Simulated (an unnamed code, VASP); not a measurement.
# SiC: VASP beside the unnamed code

POSCAR

```
SiC
1.0
    0.0000000000      2.2352714132      2.0564497001
    2.2352714132      0.0000000000      2.0564497001
    2.2352714132      2.2352714132      0.0000000000
Si C
1 1
Direct
    0.0000000000      0.0000000000      0.0000000000
    0.7500000000      0.7500000000      0.7500000000
```

The input INCAR.step1:

```
SYSTEM = SiC
ALGO = Normal
EDIFF = 1E-4
ENCUT = 520
GGA = PE
ISMEAR = 0
LASPH = .True.
LCHARG = .False.
LREAL = .False.
LWAVE = .True.
NBANDS = 11
NELM = 100
PREC = Accurate
SIGMA = 0.05
```

File INCAR.step2:

```
SYSTEM = SiC
ALGO = Normal
EDIFF = 1E-7
ENCUT = 520
ISIF = 2
ISMEAR = 0
ISTART = 1
LASPH = .True.
LCHARG = .False.
LMIXTAU = .True.
LREAL = .False.
LWAVE = .False.
METAGGA = R2SCAN
NBANDS = 11
NELM = 100
PREC = Accurate
SIGMA = 0.05
```

The input KPOINTS:

```
k-points
0
Gamma
  12 12 12
  0 0 0
```

Input for the unnamed code:

```yaml
crystal:
  lattice:
    - [0.0, 2.2352714132, 2.0564497001]
    - [2.2352714132, 0.0, 2.0564497001]
    - [2.2352714132, 2.2352714132, 0.0]
  atoms:
    - { symbol: Si, position: [0.0, 0.0, 0.0] }
    - { symbol: C, position: [0.75, 0.75, 0.75] }
basis:
  ecutwfc: 500
kpoints:
  mp_grid: { grid: [12, 12, 12] }
hamiltonian:
  xc: r2scan
scf:
  occupations: { method: gaussian, width: 0.05 }
output:
  forces: true
  stress: true
  eigenvalues: true
```

Alike in both runs: task single point; functional r2SCAN; k mesh 12 × 12 × 12; occupations gaussian, width 0.05 eV; no spin polarisation.

|  | VASP | unnamed code |
| --- | --- | --- |
| version | VASP 6.6.1 | unnamed code |
| potentials or method | VASP PAW PBE potentials, release 64 (Si, C) | scalar-relativistic, plane waves, PAW |
| plane-wave cutoff (eV) | 520 | 500 |
| valence electrons in the cell | 8 | 8 |

```csv
,VASP,unnamed code,unnamed code less VASP
gap on the k mesh at the Fermi level (eV),0.89,0.88,-0.010
least direct gap on the mesh (eV),4.98,4.97,-0.013
pressure (GPa),0.6,0.8,+0.18
"traceless stress, the component that is largest in VASP (GPa)",13.14,13.07,-0.070
```

VASP's potentials were made for PBE, not for r2SCAN. The functional is the same, so the differences come from potentials, cutoffs and numerics.

How long it took:

- unnamed code: 4.8 s of wall time on 1 thread of an Intel Xeon at 2.7 GHz, started by `dft run input.yaml --threads 1 --pin off --max-ram 2560MiB --backend cpu --events-out ev --progress --plain --runs-dir out`.

Each run was timed once on a host shared with other jobs, which can slow it. A time includes anything else that the run computed. The unnamed code was a development build. These times show the scale of the cost.
